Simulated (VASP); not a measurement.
# Mo (Fd-3m) in VASP: single point with PBE

Aim: the single point of Mo with PBE.

Everything below comes from runs of VASP 6.6.1. Logs are shortened: lines on timing, memory, paths and dates and some standing lists are left out, and cuts for length are marked.

**1. The cell of the first run**

Symmetry: Fd-3m, No. 227, cubic system. The conventional cell has a = 5.781 Å, b = 5.781 Å, c = 5.781 Å, α = 90.00°, β = 90.00°, γ = 90.00°. Mo (site symmetry -43m) has 4 Mo at 2.50 Å within 3.3 Å.

This isn't the form of Mo at room conditions, which is bcc.

**2. Single point, PBE (24.15 Å³/atom)**

INCAR reads:

```
SYSTEM = Mo
PREC = Accurate
ENCUT = 520
EDIFF = 1E-7
ISMEAR = -1
SIGMA = 0.05
LREAL = .False.
LASPH = .True.
NELM = 100
ALGO = Normal
ISIF = 2
LWAVE = .False.
LCHARG = .False.
GGA = PE
NBANDS = 21
```

KPOINTS reads:

```
regular mesh
0
Gamma
  11 11 11
  0 0 0
```

POSCAR reads:

```
Mo
1.0
    0.0000000000      2.8906669747      2.8906669747
    2.8906669747      0.0000000000      2.8906669747
    2.8906669747      2.8906669747      0.0000000000
Mo
2
Direct
    0.0000000000      0.0000000000      0.0000000000
    0.2500000000      0.2500000000      0.2500000000
```

Potentials or basis: VASP PAW PBE potentials, release 64 (Mo_sv).

On the command line:

```sh
$ cat potpaw_PBE.64/Mo_sv/POTCAR > POTCAR
$ mpirun -np 1 vasp_std > vasp.out
```

OUTCAR:

```text
SYSTEM = Mo
   PREC = Accurate
   ENCUT = 520
   EDIFF = 1E-7
   ISMEAR = -1
   LREAL = .False.
   LASPH = .True.
   NELM = 100
   ISIF = 2
   GGA = PE

 ion  position               nearest neighbor table
   1  0.000  0.000  0.000-   2 2.50   2 2.50   2 2.50   2 2.50
   2  0.250  0.250  0.250-   1 2.50   1 2.50   1 2.50   1 2.50

  LATTYP: Found a face centered cubic cell.
 ALAT       =     5.7813339494

  Lattice vectors:

 A1 = (   0.0000000000,   2.8906669747,   2.8906669747)
 A2 = (   2.8906669747,   0.0000000000,   2.8906669747)
 A3 = (   2.8906669747,   2.8906669747,   0.0000000000)

Analysis of symmetry for initial positions (statically):
=====================================================================
 Subroutine PRICEL returns:
 Original cell was already a primitive cell.

 Routine SETGRP: Setting up the symmetry group for a
 face centered cubic supercell.

 Subroutine GETGRP returns: Found 48 space group operations
 (whereof 24 operations were pure point group operations)
 out of a pool of 48 trial point group operations.

The static configuration has the point symmetry T_d .
 The point group associated with its full space group is O_h .

Analysis of symmetry for dynamics (positions and initial velocities):
=====================================================================
 Subroutine PRICEL returns:
 Original cell was already a primitive cell.

 Routine SETGRP: Setting up the symmetry group for a
 face centered cubic supercell.

 Subroutine GETGRP returns: Found 48 space group operations
 (whereof 24 operations were pure point group operations)
 out of a pool of 48 trial point group operations.

The dynamic configuration has the point symmetry T_d .
 The point group associated with its full space group is O_h .

 Subroutine INISYM returns: Found 48 space group operations
 (whereof 24 operations are pure point group operations),
 and found     1 'primitive' translations

----------------------------------------------------------------------------------------

                                     Primitive cell

  volume of cell :      48.3086

  direct lattice vectors                    reciprocal lattice vectors
     0.000000000  2.890666975  2.890666975    -0.172970461  0.172970461  0.172970461
     2.890666975  0.000000000  2.890666975     0.172970461 -0.172970461  0.172970461
[... 74 lines left out ...]
   NGXF,Y,Z  is equivalent  to a cutoff of  24.40, 24.40, 24.40 a.u.
 SYSTEM =  Mo
   PREC   = accura    normal or accurate (medium, high low for compatibility)
   ISTART =      0    job   : 0-new  1-cont  2-samecut
   ICHARG =      2    charge: 1-file 2-atom 10-const
   ISPIN  =      1    spin polarized calculation?
   LNONCOLLINEAR =      F non collinear calculations
   LSORBIT =      F    spin-orbit coupling
   LASPH  =      T    aspherical Exc in radial PAW
   ENCUT  =  520.0 eV  38.22 Ry    6.18 a.u.   7.60  7.60  7.60*2*pi/ulx,y,z
   NELM   =    100;   NELMIN=  2; NELMDL= -5     # of ELM steps
   EDIFF  = 0.1E-06   stopping-criterion for ELM
   LREAL  =      F    real-space projection
   EDIFFG = 0.1E-05   stopping-criterion for IOM
   NSW    =      0    number of steps for IOM
   IBRION =     -1    ionic relax: 0-MD 1-quasi-New 2-CG
   NFREE  =      0    steps in history (QN), initial steepest desc. (CG)
   ISIF   =      2    stress and relaxation
   ISYM   =      2    0-nonsym 1-usesym 2-fastsym
   POTIM  = 0.5000    time-step for ionic-motion
   TEBEG  =    0.0;   TEEND  =   0.0 temperature during run
   PSTRESS=    0.0 pullay stress
   NELECT =      28.0000    total number of electrons
   NUPDOWN=      -1.0000    fix difference up-down
   EMIN   =  10.00;   EMAX   =-10.00  energy-range for DOS
   EFERMI =   0.00;   METHOD = LEGACY
   ISMEAR =    -1;   SIGMA  =   0.05  broadening in eV -4-tet -1-fermi 0-gaus
   EFERMI_NEDOS =   21; number of points for ismear=-14 and -15
   IALGO  =     38    algorithm
   IMIX   =      4    mixing-type and parameters
     AMIX     =   0.40;   BMIX     =  1.00
     AMIX_MAG =   1.60;   BMIX_MAG =  1.00
  volume/ion in A,a.u.               =      24.15       163.00
  Fermi-wavevector in a.u.,A,eV,Ry     =   1.364959  2.579398 25.349174  1.863112
  Thomas-Fermi vector in A             =   2.491229
   LORBIT       =      0    0 simple, 1 ext, 2 COOP (PROOUT), +10 PAW based schemes
   GGA     = PE    functional components
   LHFCALC =     F    Hartree Fock is set to
   AEXX    =    0.0000 exact exchange contribution
   IVDW    =     0    specifies the selected vdW correction
   LEPSILON=     F    determine dielectric tensor
   LRPA    =     F    only Hartree local field effects (RPA)
 non-spin polarized calculation
  energy-cutoff  :      520.00
  volume of cell :       48.31
 maximum number of plane-waves:      1321
   NGX = 15   NGY = 15   NGZ = 15

 number of electron      28.0000003 magnetization

 Free energy of the ion-electron system (eV)
  ---------------------------------------------------
  ext. energy  EPLUGINS =         0.00000000
  ---------------------------------------------------
  free energy    TOTEN  =       -17.39638380 eV

  energy without entropy =      -17.37231605  energy(sigma->0) =      -17.38434992

 E-fermi :   6.3534     XC(G=0): -10.6118

 val. band max:        6.3447974622   @ k =  -0.1818   0.2727   0.0909
 cond. band min:       6.3560356722   @ k =  -0.2727   0.2727   0.0000
 fundamental gap:      0.0112382101
 Fermi energy:         6.3533656385

 k-point     1 :       0.0000    0.0000    0.0000
  band No.  band energies     occupation
      1     -54.0709      2.00000
      2     -53.4974      2.00000
      3     -28.4357      2.00000
      4     -28.4357      2.00000
      5     -28.4357      2.00000
      6     -27.4616      2.00000
[... 565 lines left out ...]
     20      14.5824      0.00000
     21      14.8038      0.00000

 [... further k-points ...]
[... 5 lines left out ...]
  --------------------------------------------------------------------------------------
  -------------------------------------------------------------------------------------
  Total       -1.3349955     -1.3349955     -1.3349955      0.0000000      0.0000000      0.0000000
  in kB      -44.2757778    -44.2757778    -44.2757778      0.0000000      0.0000000      0.0000000
  external PRESSURE =     -44.2757778 kB  Pullay stress =       0.0000000 kB

 VOLUME and BASIS-vectors are now :
 -----------------------------------------------------------------------------
  energy-cutoff  :      520.00
  volume of cell :       48.31
      direct lattice vectors                 reciprocal lattice vectors
     0.000000000  2.890666975  2.890666975    -0.172970461  0.172970461  0.172970461
     2.890666975  0.000000000  2.890666975     0.172970461 -0.172970461  0.172970461
     2.890666975  2.890666975  0.000000000     0.172970461  0.172970461 -0.172970461

 POSITION                                       TOTAL-FORCE (eV/Angst)
 -----------------------------------------------------------------------------------
      0.00000      0.00000      0.00000         0.000000      0.000000     -0.000000
      1.44533      1.44533      1.44533        -0.000000     -0.000000      0.000000
 -----------------------------------------------------------------------------------
    total drift:                                0.000000     -0.000000      0.000000

  FREE ENERGIE OF THE ION-ELECTRON SYSTEM (eV)
  ---------------------------------------------------
  free  energy   TOTEN  =       -17.3963838011 eV

  energy  without entropy=      -17.3723160476  energy(sigma->0) =      -17.38434992
```

OSZICAR:

```text
N       E                     dE             d eps       ncg     rms          rms(c)
DAV:   1     0.274037934620E+03    0.27404E+03   -0.16437E+04  2360   0.131E+03
DAV:   2    -0.118563239747E+02   -0.28589E+03   -0.27807E+03  2719   0.407E+02
DAV:   3    -0.176383236610E+02   -0.57820E+01   -0.56227E+01  2885   0.572E+01
DAV:   4    -0.176860656496E+02   -0.47742E-01   -0.47671E-01  2552   0.514E+00
DAV:   5    -0.176864933534E+02   -0.42770E-03   -0.42766E-03  2761   0.499E-01    0.112E+01
DAV:   6    -0.174294182296E+02    0.25708E+00   -0.70634E-01  2507   0.667E+00    0.428E+00
DAV:   7    -0.174002262289E+02    0.29192E-01   -0.72852E-02  2799   0.240E+00    0.119E+00
DAV:   8    -0.173962725277E+02    0.39537E-02   -0.10844E-02  2442   0.746E-01    0.144E-01
DAV:   9    -0.173963520784E+02   -0.79551E-04   -0.14439E-04  2822   0.102E-01    0.500E-02
DAV:  10    -0.173963841220E+02   -0.32044E-04   -0.25075E-05  2537   0.428E-02    0.978E-03
DAV:  11    -0.173963838552E+02    0.26679E-06   -0.98985E-07  2451   0.658E-03    0.454E-03
DAV:  12    -0.173963838011E+02    0.54089E-07   -0.21557E-07  1713   0.454E-03
   1 F= -.17396384E+02 E0= -.17384350E+02  d E =-.240678E-01
```

stdout:

```text
POSCAR found type information on POSCAR Mo
 POSCAR found :  1 types and       2 ions
 scaLAPACK will be used
 LDA part: xc-table for (Slater+PW92), standard interpolation
 POSCAR, INCAR and KPOINTS ok, starting setup
 FFT: planning ... GRIDC
 FFT: planning ... GRID_SOFT
 FFT: planning ... GRID
 WAVECAR not read
 entering main loop
```

Run time: 79 s. Hardware: 1 thread of Intel Xeon 8259CL, shared host; peak memory 0.19 GiB.

Results:

```yaml
Free_energy: -17.3964 eV
Pressure: -4.4 GPa
Band_gap_on_the_k_mesh: zero (bands 14 and 15 overlap by 0.47 eV)
```

Levels at points of the mesh, in eV from the Fermi level:
| k point | band 12 | band 13 | band 14 | band 15 | band 16 | band 17 |
| --- | --- | --- | --- | --- | --- | --- |
| (0.00, 0.00, 0.00) | -1.27 | -1.27 | -1.27 | 1.25 | 1.25 | 1.25 |

Caveat: the cell stands under tension.
